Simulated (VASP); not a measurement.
# WS2 (P6_3/mmc) in VASP: notebook

WS2 is run at these levels: PBEsol; tasks: single point, relaxation of cell and atoms.

Program: VASP 6.6.1. These are calculated values, not measurements. Logs are shortened: lines on timing, memory, paths and dates and some standing lists are left out, and cuts for length are marked.

### 1 The cell of the first run

It takes space group P6_3/mmc (No. 194, hexagonal). The conventional cell has a = 3.184 Å, b = 3.184 Å, c = 12.978 Å, α = 90.00°, β = 90.00°, γ = 120.00°. Within 3.2 Å of W (site symmetry -6m2) lie 6 S at 2.41 Å and 6 W at 3.18 Å. Within 3.2 Å of S (site symmetry 3m) lie 3 W at 2.41 Å and 7 S at 3.12 to 3.18 Å.

### 2 Single point, PBEsol

File INCAR:

```
PREC = Accurate ; ENCUT = 520
EDIFF = 1E-6 ; ISMEAR = 0
SIGMA = 0.1 ; LREAL = F
LASPH = T ; NELM = 100
ALGO = Normal ; ISIF = 2
LWAVE = F ; LCHARG = F
GGA = PS ; NBANDS = 35
```

File KPOINTS:

```
regular mesh
0
Gamma
  6 6 2
```

File POSCAR:

```
WS2
1.0
    3.1842228922      0.0000000000      0.0000000000
   -1.5921114461      2.7576179160      0.0000000000
    0.0000000000      0.0000000000     12.9782823600
W S
2 4
Direct
    0.3333333300      0.6666666700      0.2500000000
    0.6666666700      0.3333333300      0.7500000000
    0.3333333300      0.6666666700      0.6298049400
    0.6666666700      0.3333333300      0.1298049400
    0.3333333300      0.6666666700      0.8701950600
    0.6666666700      0.3333333300      0.3701950600
```

Potentials or basis: VASP PAW PBE potentials, release 64 (W_sv, S).

Run with:

```sh
$ cat potpaw_PBE.64/W_sv/POTCAR potpaw_PBE.64/S/POTCAR > POTCAR
$ mpirun -np 1 vasp_std > vasp.out
```

OUTCAR:

```text
PREC = Accurate
   ENCUT = 520
   EDIFF = 1E-6
   ISMEAR = 0
   LREAL = F
   LASPH = T
   NELM = 100
   ISIF = 2
   GGA = PS

 ion  position               nearest neighbor table
   1  0.333  0.667  0.250-   4 2.41   6 2.41   4 2.41   6 2.41   4 2.41   6 2.41
   2  0.667  0.333  0.750-   3 2.41   5 2.41   3 2.41   5 2.41   3 2.41   5 2.41
   3  0.333  0.667  0.630-   2 2.41   2 2.41   2 2.41
   4  0.667  0.333  0.130-   1 2.41   1 2.41   1 2.41
   5  0.333  0.667  0.870-   2 2.41   2 2.41   2 2.41
   6  0.667  0.333  0.370-   1 2.41   1 2.41   1 2.41

  LATTYP: Found a hexagonal cell.
 ALAT       =     3.1842228922
 C/A-ratio  =     4.0758083838

  Lattice vectors:

 A1 = (   3.1842228922,   0.0000000000,   0.0000000000)
 A2 = (  -1.5921114461,   2.7576179160,   0.0000000000)
 A3 = (   0.0000000000,   0.0000000000,  12.9782823600)

Analysis of symmetry for initial positions (statically):
=====================================================================
 Subroutine PRICEL returns:
 Original cell was already a primitive cell.

 Routine SETGRP: Setting up the symmetry group for a
 hexagonal supercell.

 Subroutine GETGRP returns: Found 24 space group operations
 (whereof 12 operations were pure point group operations)
 out of a pool of 24 trial point group operations.

The static configuration has the point symmetry D_3d.
 The point group associated with its full space group is D_6h.

Analysis of symmetry for dynamics (positions and initial velocities):
=====================================================================
 Subroutine PRICEL returns:
 Original cell was already a primitive cell.

 Routine SETGRP: Setting up the symmetry group for a
 hexagonal supercell.

 Subroutine GETGRP returns: Found 24 space group operations
 (whereof 12 operations were pure point group operations)
 out of a pool of 24 trial point group operations.

The dynamic configuration has the point symmetry D_3d.
 The point group associated with its full space group is D_6h.

 Subroutine INISYM returns: Found 24 space group operations
 (whereof 12 operations are pure point group operations),
 and found     1 'primitive' translations

----------------------------------------------------------------------------------------

                                     Primitive cell

  volume of cell :     113.9606

  direct lattice vectors                    reciprocal lattice vectors
     3.184222892  0.000000000  0.000000000     0.314048367  0.181315909  0.000000000
    -1.592111446  2.757617916  0.000000000     0.000000000  0.362631819  0.000000000
     0.000000000  0.000000000 12.978282360     0.000000000  0.000000000  0.077051799

  length of vectors
     3.184222892  3.184222892 12.978282360     0.362631819  0.362631819  0.077051799

  position of ions in fractional coordinates (direct lattice)
     0.333333330  0.666666670  0.250000000
     0.666666670  0.333333330  0.750000000
     0.333333330  0.666666670  0.629804940
     0.666666670  0.333333330  0.129804940
     0.333333330  0.666666670  0.870195060
     0.666666670  0.333333330  0.370195060

  ion indices of the primitive-cell ions
   primitive index   ion index
                 1           1
                 2           2
                 3           3
                 4           4
                 5           5
                 6           6

----------------------------------------------------------------------------------------

 KPOINTS: regular mesh

Automatic generation of k-mesh.
 Grid dimensions read from file:
 generate k-points for:    6    6    2

 Generating k-lattice:

  Cartesian coordinates                     Fractional coordinates (reciprocal lattice)
     0.052341395  0.030219318  0.000000000     0.166666667 -0.000000000  0.000000000
     0.000000000  0.060438636  0.000000000     0.000000000  0.166666667  0.000000000
     0.000000000  0.000000000  0.038525899     0.000000000  0.000000000  0.500000000

  Length of vectors
     0.060438636  0.060438636  0.038525899

  Shift w.r.t. Gamma in fractional coordinates (k-lattice)
     0.000000000  0.000000000  0.000000000

 Subroutine IBZKPT returns following result:
 ===========================================

 Found     14 irreducible k-points:

 Following reciprocal coordinates:
            Coordinates               Weight
  0.000000  0.000000  0.000000      1.000000
  0.166667  0.000000  0.000000      6.000000
  0.333333  0.000000  0.000000      6.000000
  0.500000  0.000000  0.000000      3.000000
  0.166667  0.166667  0.000000      6.000000
  0.333333  0.166667  0.000000     12.000000
  0.333333  0.333333  0.000000      2.000000
  0.000000  0.000000  0.500000      1.000000
  0.166667  0.000000  0.500000      6.000000
  0.333333  0.000000  0.500000      6.000000
  0.500000  0.000000  0.500000      3.000000
  0.166667  0.166667  0.500000      6.000000
  0.333333  0.166667  0.500000     12.000000
  0.333333  0.333333  0.500000      2.000000
   k-points           NKPTS =     14   k-points in BZ     NKDIM =     14   number of bands    NBANDS=     35
   number of dos      NEDOS =    301   number of ions     NIONS =      6
   total plane-waves  NPLWV =  56448
   dimension x,y,z NGX =    24 NGY =   24 NGZ =   98
   dimension x,y,z NGXF=    48 NGYF=   48 NGZF=  196
   ions per type =               2   4
   NGX,Y,Z   is equivalent  to a cutoff of  12.53, 12.53, 12.55 a.u.
   NGXF,Y,Z  is equivalent  to a cutoff of  25.06, 25.06, 25.11 a.u.
 SYSTEM =  unknown system
   PREC   = accura    normal or accurate (medium, high low for compatibility)
   ISTART =      0    job   : 0-new  1-cont  2-samecut
   ICHARG =      2    charge: 1-file 2-atom 10-const
   ISPIN  =      1    spin polarized calculation?
   LNONCOLLINEAR =      F non collinear calculations
   LSORBIT =      F    spin-orbit coupling
   LASPH  =      T    aspherical Exc in radial PAW
   ENCUT  =  520.0 eV  38.22 Ry    6.18 a.u.   5.92  5.92 24.13*2*pi/ulx,y,z
   NELM   =    100;   NELMIN=  2; NELMDL= -5     # of ELM steps
   EDIFF  = 0.1E-05   stopping-criterion for ELM
   LREAL  =      F    real-space projection
   EDIFFG = 0.1E-04   stopping-criterion for IOM
   NSW    =      0    number of steps for IOM
   IBRION =     -1    ionic relax: 0-MD 1-quasi-New 2-CG
   NFREE  =      0    steps in history (QN), initial steepest desc. (CG)
   ISIF   =      2    stress and relaxation
   ISYM   =      2    0-nonsym 1-usesym 2-fastsym
   POTIM  = 0.5000    time-step for ionic-motion
   TEBEG  =    0.0;   TEEND  =   0.0 temperature during run
   PSTRESS=    0.0 pullay stress
   NELECT =      52.0000    total number of electrons
   NUPDOWN=      -1.0000    fix difference up-down
   EMIN   =  10.00;   EMAX   =-10.00  energy-range for DOS
   EFERMI =   0.00;   METHOD = LEGACY
   ISMEAR =     0;   SIGMA  =   0.10  broadening in eV -4-tet -1-fermi 0-gaus
   EFERMI_NEDOS =   21; number of points for ismear=-14 and -15
   IALGO  =     38    algorithm
   IMIX   =      4    mixing-type and parameters
     AMIX     =   0.40;   BMIX     =  1.00
     AMIX_MAG =   1.60;   BMIX_MAG =  1.00
  volume/ion in A,a.u.               =      18.99       128.17
  Fermi-wavevector in a.u.,A,eV,Ry     =   1.260350  2.381715 21.612597  1.588481
  Thomas-Fermi vector in A             =   2.393864
   LORBIT       =      0    0 simple, 1 ext, 2 COOP (PROOUT), +10 PAW based schemes
   GGA     = PS    functional components
   LHFCALC =     F    Hartree Fock is set to
   AEXX    =    0.0000 exact exchange contribution
   IVDW    =     0    specifies the selected vdW correction
   LEPSILON=     F    determine dielectric tensor
   LRPA    =     F    only Hartree local field effects (RPA)
 non-spin polarized calculation
 Gauss-broadening in eV      SIGMA  =   0.10
  energy-cutoff  :      520.00
  volume of cell :      113.96
 maximum number of plane-waves:      3088
 NGX is ok and might be reduce to    24
   NGX = 11   NGY = 11   NGZ = 49

 number of electron      51.9999999 magnetization

 Free energy of the ion-electron system (eV)
  ---------------------------------------------------
  ext. energy  EPLUGINS =         0.00000000
  ---------------------------------------------------
  free energy    TOTEN  =       -50.51856914 eV

  energy without entropy =      -50.51856914  energy(sigma->0) =      -50.51856914

 E-fermi :   7.0855     XC(G=0): -10.6542

 val. band max:        6.4316953275   @ k =   0.0000   0.0000   0.0000
 cond. band min:       7.6316720323   @ k =   0.1667   0.1667   0.0000
 fundamental gap:      1.1999767048
 Fermi energy:         7.0854691625

 k-point     1 :       0.0000    0.0000    0.0000
  band No.  band energies     occupation
      1     -68.0489      2.00000
      2     -68.0489      2.00000
      3     -32.2972      2.00000
      4     -32.2971      2.00000
      5     -32.1408      2.00000
      6     -32.1408      2.00000
[... 27 lines left out ...]
     34       9.0427      0.00000
     35      11.0378      0.00000

 k-point     2 :       0.1667    0.0000    0.0000
  band No.  band energies     occupation
      1     -68.0447      2.00000
      2     -68.0447      2.00000
      3     -32.2818      2.00000
      4     -32.2818      2.00000
      5     -32.2260      2.00000
      6     -32.2260      2.00000
[... 27 lines left out ...]
     34       9.5500      0.00000
     35      12.6157      0.00000

 k-point     3 :       0.3333    0.0000    0.0000
  band No.  band energies     occupation
      1     -68.0364      2.00000
      2     -68.0363      2.00000
      3     -32.3926      2.00000
      4     -32.3926      2.00000
      5     -32.2509      2.00000
      6     -32.2509      2.00000
[... 27 lines left out ...]
     34      10.5144      0.00000
     35      12.3119      0.00000
[... 343 lines left out ...]
 k-point    13 :       0.3333    0.1667    0.5000
  band No.  band energies     occupation
      1     -68.0322      2.00000
      2     -68.0322      2.00000
      3     -32.4326      2.00000
      4     -32.4326      2.00000
      5     -32.2628      2.00000
      6     -32.2628      2.00000
[... 27 lines left out ...]
     34      10.7561      0.00000
     35      12.2517      0.00000

 k-point    14 :       0.3333    0.3333    0.5000
  band No.  band energies     occupation
      1     -68.0301      2.00000
      2     -68.0301      2.00000
      3     -32.3907      2.00000
      4     -32.3907      2.00000
      5     -32.3567      2.00000
      6     -32.3567      2.00000
[... 27 lines left out ...]
     34      11.3346      0.00000
     35      12.7859      0.00000

------------------------ aborting loop because EDIFF is reached ----------------------------------------

  FORCE on cell =-STRESS in cart. coord.  units (eV):
  Direction    XX          YY          ZZ          XY          YZ          ZX
  --------------------------------------------------------------------------------------
  -------------------------------------------------------------------------------------
  Total       -2.5754583     -2.5754583     -0.8187433      0.0000000      0.0000000      0.0000000
  in kB      -36.2084835    -36.2084835    -11.5107484      0.0000000      0.0000000      0.0000000
  external PRESSURE =     -27.9759051 kB  Pullay stress =       0.0000000 kB

 VOLUME and BASIS-vectors are now :
 -----------------------------------------------------------------------------
  energy-cutoff  :      520.00
  volume of cell :      113.96
      direct lattice vectors                 reciprocal lattice vectors
     3.184222892  0.000000000  0.000000000     0.314048367  0.181315909  0.000000000
    -1.592111446  2.757617916  0.000000000     0.000000000  0.362631819  0.000000000
     0.000000000  0.000000000 12.978282360     0.000000000  0.000000000  0.077051799

 POSITION                                       TOTAL-FORCE (eV/Angst)
 -----------------------------------------------------------------------------------
     -0.00000      1.83841      3.24457        -0.000000      0.000000     -0.000000
      1.59211      0.91921      9.73371         0.000000      0.000000     -0.000000
     -0.00000      1.83841      8.17379        -0.000000     -0.000000      0.086903
      1.59211      0.91921      1.68465         0.000000     -0.000000      0.086903
     -0.00000      1.83841     11.29364        -0.000000      0.000000     -0.086903
      1.59211      0.91921      4.80450         0.000000     -0.000000     -0.086903
 -----------------------------------------------------------------------------------
    total drift:                               -0.000010      0.000006     -0.000000

  FREE ENERGIE OF THE ION-ELECTRON SYSTEM (eV)
  ---------------------------------------------------
  free  energy   TOTEN  =       -50.5185691416 eV

  energy  without entropy=      -50.5185691416  energy(sigma->0) =      -50.51856914
```

Wall time 31 s (1 thread of Intel Xeon 6975P-C (Granite Rapids), shared host); peak memory 0.23 GiB.

What came out:

```yaml
Free_energy: -50.5186 eV
Pressure: -2.8 GPa
Largest_force: 0.087 eV/Å
Band_gap_on_the_k_mesh: 1.20 eV, indirect (least direct gap 1.73 eV)
```

Forces on the atoms (eV/Å):
```
W    0.000  0.000  0.000
W    0.000  0.000  0.000
S    0.000  0.000  0.087
S    0.000  0.000  0.087
S    0.000  0.000 -0.087
S    0.000  0.000 -0.087
```

Stress tensor (GPa, compression positive):
```
-3.62  0.00  0.00
 0.00 -3.62  0.00
 0.00  0.00 -1.15
```

Levels at points of the mesh, in eV from the valence-band top:
```
           k point  band 24  band 25  band 26  band 27  band 28  band 29
(0.00, 0.00, 0.00)    -1.70    -0.94     0.00     2.36     2.36     2.37
(0.50, 0.00, 0.00)    -1.75    -1.52    -1.42     2.30     2.33     2.68
(0.00, 0.00, 0.50)    -2.17    -0.30    -0.30     2.36     2.36     2.36
(0.50, 0.00, 0.50)    -1.80    -1.46    -1.46     2.31     2.31     2.78
```

Caveat: the PAW data sets were made with another functional, which shifts forces and pressure a little; spin-orbit coupling is left out, which moves the levels of the heavy elements; this functional lacks dispersion, which binds the layers, so the pressure and a relaxed spacing across them are unreliable. A k mesh can miss the band edges.

### 3 Relaxation of cell and atoms, PBEsol, target pressure 8 GPa, at which the enthalpy is minimised

This run uses another cell than the first one, of 15.51 Å³/atom, 0.817 times its volume.

File INCAR:

```
PREC = Accurate ; ENCUT = 600
EDIFF = 1E-6 ; ISMEAR = 0
SIGMA = 0.02 ; LREAL = F
LASPH = T ; NELM = 100
ALGO = Normal ; ISIF = 3
LWAVE = F ; LCHARG = F
GGA = PS ; IBRION = 2
NSW = 70 ; EDIFFG = -0.008
PSTRESS = 80.0
```

File KPOINTS:

```
regular mesh
0
Gamma
  12 12 4
```

File POSCAR:

```
WS2
1.0
    3.0402980961      0.0000000000      0.0000000000
   -1.5201490480      2.6329753863      0.0000000000
    0.0000000000      0.0000000000     11.6259917919
W S
2 4
Direct
    0.3333333333      0.6666666667      0.2500000000
    0.6666666667      0.3333333333      0.7500000000
    0.3333333333      0.6666666667      0.6184234477
    0.6666666667      0.3333333333      0.1184234477
    0.3333333333      0.6666666667      0.8815765523
    0.6666666667      0.3333333333      0.3815765523
```

Potentials or basis: VASP PAW PBE potentials, release 64 (W_sv, S).

Run with:

```sh
$ cat potpaw_PBE.64/W_sv/POTCAR potpaw_PBE.64/S/POTCAR > POTCAR
$ mpirun -np 1 vasp_std > vasp.out
```

It took 38 min on 1 thread of AMD EPYC 7R43 (Zen 3), shared host; peak memory 0.3 GiB.

The run converged. Its results:

```
Free energy                                            : -50.3039 eV
Relaxed volume                                         : 15.85 Å³/atom
Relaxed cell                                           : a = 3.089 Å, b = 3.089 Å, c = 11.514 Å, α = 90.00°, β = 90.00°, γ = 120.00°
Space group after relaxing (to 0.05 Å)                 : P6_3/mmc (No. 194)
Energy change on relaxing (the enthalpy is what falls) : -62.0 meV/atom
Ionic steps                                            : 20
Pressure after relaxing                                : 8.0 GPa
Largest force after relaxing                           : 0.003 eV/Å
Band gap on the k mesh                                 : 0.52 eV, indirect (least direct gap 1.92 eV)
```

Forces in eV/Å, atoms in the order of the input:
```
W    0.000  0.000  0.000
W    0.000  0.000  0.000
S    0.000  0.000  0.003
S    0.000  0.000  0.003
S    0.000  0.000 -0.003
S    0.000  0.000 -0.003
```

Stress tensor (GPa, compression positive):
```
8.07 0.00 0.00
0.00 8.07 0.00
0.00 0.00 7.97
```

Step by step:
```
step  energy change (eV)  largest force (eV/Å)  pressure (GPa)  volume (Å³)
   1              0.0000                1.6439           21.23        93.07
   2              0.5586                2.8336          -18.24       111.40
   3             -0.4646                0.0474            6.69        97.60
   4             -0.4503                0.1405            7.54        97.28
   5             -0.4460                0.1656            7.75        97.20
   6             -0.4433                0.1910            7.73        96.90
   7             -0.4249                0.2303            7.73        96.38
   8             -0.4115                0.0811            7.34        95.98
   9             -0.3960                0.0461            7.03        95.64
  10             -0.3445                0.0585            8.98        94.60
  11             -0.3696                0.0107            8.05        95.07
  12             -0.3697                0.0139            7.98        95.07
  13             -0.3697                0.0166            7.97        95.07
  14             -0.3697                0.0228            7.96        95.07
  15             -0.3697                0.0181            7.97        95.07
  16             -0.3697                0.0171            7.98        95.07
  17             -0.3688                0.0087            8.05        95.05
  18             -0.3683                0.0040            8.10        95.04
  19             -0.3692                0.0038            8.09        95.06
  20             -0.3720                0.0032            8.04        95.12
```

Final structure:
```
W S
1.0
     3.08853    0.00000    0.00000
    -1.54427    2.67475    0.00000
     0.00000    0.00000   11.51418
W S
2 4
Direct
  0.33333 0.66667 0.25000
  0.66667 0.33333 0.75000
  0.33333 0.66667 0.61309
  0.66667 0.33333 0.11309
  0.33333 0.66667 0.88691
  0.66667 0.33333 0.38691
```

Levels at points of the mesh, in eV from the valence-band top:
```csv
k point,band 23,band 24,band 25,band 26,band 27,band 28,band 29,band 30
"(0.00, 0.00, 0.00)",-2.29,-1.79,-1.12,0.00,2.11,2.11,2.21,2.21
"(0.50, 0.00, 0.00)",-2.26,-2.17,-1.80,-1.75,2.35,2.36,2.45,2.90
"(0.00, 0.00, 0.50)",-2.36,-2.36,-0.29,-0.29,2.16,2.16,2.16,2.16
"(0.50, 0.00, 0.50)",-2.00,-2.00,-1.94,-1.94,2.39,2.39,2.74,2.74
```

Caveat: the cell is relaxed towards a set pressure, so the enthalpy falls and the energy may rise; the PAW data sets were made with another functional, which shifts forces and pressure a little; spin-orbit coupling is left out, which moves the levels of the heavy elements. A k mesh can miss the band edges.

[end of part 1 of 2]
